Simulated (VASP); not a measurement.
# SbO4: single point with PBE

Crystal: SbO4.

```xyz
5
Lattice="3.6905 0.0000 0.0000 0.0000 3.6905 0.0000 0.0000 0.0000 3.6905" Properties=species:S:1:pos:R:3 pbc="T T T"
Sb    0.0000    0.0000    0.0000
O     1.8452    1.8452    1.8452
O     0.0000    1.8452    1.8452
O     1.8452    0.0000    1.8452
O     1.8452    1.8452    0.0000
```

The cell was generated, and may not be a known phase.

| Property | Result |
| --- | --- |
| Program | VASP 6.6.1 |
| Task | single point |
| Functional | PBE |
| Potentials or basis | VASP PAW PBE potentials, release 64 (Sb, O) |
| Cutoff | 600 eV |
| k mesh | 4 × 4 × 4 |
| Occupations | gaussian, width 0.2 eV |
| Spin | no spin polarisation |

| Quantity | Value |
| --- | --- |
| Pressure | -1.1 GPa |
| Band gap on the k mesh | zero (an odd number of electrons rules out a gap without spin polarisation) |

Levels at points of the mesh, in eV from the Fermi level:
| k point | band 10 | band 11 | band 12 | band 13 | band 14 | band 15 | band 16 | band 17 | band 18 | band 19 |
| --- | --- | --- | --- | --- | --- | --- | --- | --- | --- | --- |
| (0.00, 0.00, 0.00) | -2.33 | -2.33 | -1.53 | -1.53 | -1.53 | 3.95 | 3.95 | 3.95 | 6.34 | 6.34 |
| (0.50, 0.00, 0.00) | -2.30 | -2.12 | -1.48 | -1.48 | -0.96 | 1.08 | 1.69 | 4.03 | 4.03 | 4.85 |
| (0.50, 0.50, 0.00) | -2.23 | -1.46 | -1.46 | -0.90 | -0.85 | -0.59 | -0.24 | 3.08 | 4.03 | 4.44 |
| (0.50, 0.50, 0.50) | -1.78 | -1.78 | -0.82 | -0.82 | -0.42 | -0.25 | -0.25 | -0.25 | 5.93 | 5.93 |

Run time: 7.8 s on 1 thread of Intel Xeon 8481C, on a shared host, peak memory 0.17 GiB.

Caveat: the k points lie up to 0.43 Å⁻¹ apart, too coarse for converged energies and pressures of a metal; spin-orbit coupling is left out, which moves the levels of the heavy elements; an odd number of electrons without spin polarisation forces a metal; a magnetic or distorted state may lie lower.
